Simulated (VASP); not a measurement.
Input of a VASP 6.6.1 run:

The input INCAR:

```
ALGO     = Normal         # electronic algorithm
DIPOL    = 0.5 0.5 0.367
EDIFF    = 1E-6           # SCF threshold, eV
ENCUT    = 400            # plane-wave cutoff, eV
GGA      = PS             # functional
GGA_COMPAT= False        
IDIPOL   = 3            
ISIF     = 2              # what is computed and relaxed
ISMEAR   = 0              # smearing method
LASPH    = True           # aspherical terms in the spheres
LCHARG   = False          # write CHGCAR
LDIPOL   = True         
LREAL    = False          # projectors in reciprocal space
LWAVE    = False          # write WAVECAR
NBANDS   = 20             # bands
NELM     = 120            # most SCF steps
NELMDL   = -8           
PREC     = Accurate       # precision mode
SIGMA    = 0.04           # smearing width, eV
```

Contents of KPOINTS:

```
k-points
0
Gamma
  12 12 1
```

File POSCAR:

```
WS2
1.0
    3.1764524158      0.0000000000      0.0000000000
   -1.5882262079      2.7508884860      0.0000000000
    0.0000000000      0.0000000000     24.9400000000
S W
2 1
Direct
    0.6666666667      0.3333333333      0.3042488113
    0.6666666667      0.3333333333      0.4290235538
    0.3333333333      0.6666666667      0.3666329655
```

Potentials or basis: VASP PAW PBE potentials, release 64 (S, W_sv).

Launch:

```console
$ cat potpaw_PBE.64/S/POTCAR potpaw_PBE.64/W_sv/POTCAR > POTCAR
$ mpirun -np 1 vasp_std > vasp.out
```

Question: Estimate the band gap on the k mesh.

Answer: 1.80 eV.

Question: What does it give for the largest force?

Answer: 0.018 eV/Å.

Forces in eV/Å, atoms in the order of the input:
```
S    0.000  0.000 -0.018
S    0.000  0.000  0.018
W    0.000  0.000  0.000
```

Caveat: the PAW data sets were made with another functional, which shifts forces and pressure a little; spin-orbit coupling is left out, which moves the levels of the heavy elements.

Timing: the PBEsol single point behind this (3 atoms in its input) needed 1.7 min of wall time on one MPI rank of Intel Xeon 8481C. The host was shared with other jobs, which can slow a run.
